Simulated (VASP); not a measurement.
Write the native input for VASP 6.6.1 that does the following.

* Task: single point
* Functional: PBE
* Dispersion: D3(BJ)
* Potentials or basis: VASP PAW PBE potentials, release 64 (Zn, F)
* Cutoff: 520 eV
* k mesh: 9 × 9 × 1
* Occupations: gaussian, width 0.02 eV
* Spin: no spin polarisation
* Dipole correction: yes
* Further INCAR settings: ALGO = Normal; EDIFF = 1e-06; NBANDS = 20; NELMDL = -8

The structure of ZnF2 lies in POSCAR:

```
ZnF2
1.0
    2.9864503845      0.0000000000      0.0000000000
   -1.4932251923      2.5863419001      0.0000000000
    0.0000000000      0.0000000000     32.0000000000
Zn F
1 2
Direct
    0.0000000000      0.0000000000      0.5000000000
    0.3333333333      0.6666666667      0.5371327639
    0.3333333333      0.6666666667      0.4628672361
```

These files were run (other wordings do the same):

INCAR

```
ALGO = Normal ; DIPOL = 0.5 0.5 0.500
EDIFF = 1E-6 ; ENCUT = 520
GGA = PE ; GGA_COMPAT = False
IDIPOL = 3 ; ISIF = 2
ISMEAR = 0 ; IVDW = 12
LASPH = True ; LCHARG = False
LDIPOL = True ; LREAL = False
LWAVE = False ; NBANDS = 20
NELM = 120 ; NELMDL = -8
PREC = Accurate ; SIGMA = 0.02
```

KPOINTS

```
k-points
0
Gamma
  9 9 1
```

Potentials or basis: VASP PAW PBE potentials, release 64 (Zn, F).

Run with:

```bash
$ cat potpaw_PBE.64/Zn/POTCAR potpaw_PBE.64/F/POTCAR > POTCAR
$ mpirun -np 1 vasp_std > vasp.out
```

It gave:

* Largest force: 0.066 eV/Å
* Band gap on the k mesh: 3.70 eV (least direct gap 4.02 eV)
* Dispersion energy per atom: -0.085 eV

It used 130 s of CPU time on 1 thread of Intel Xeon 8481C, on a shared host.
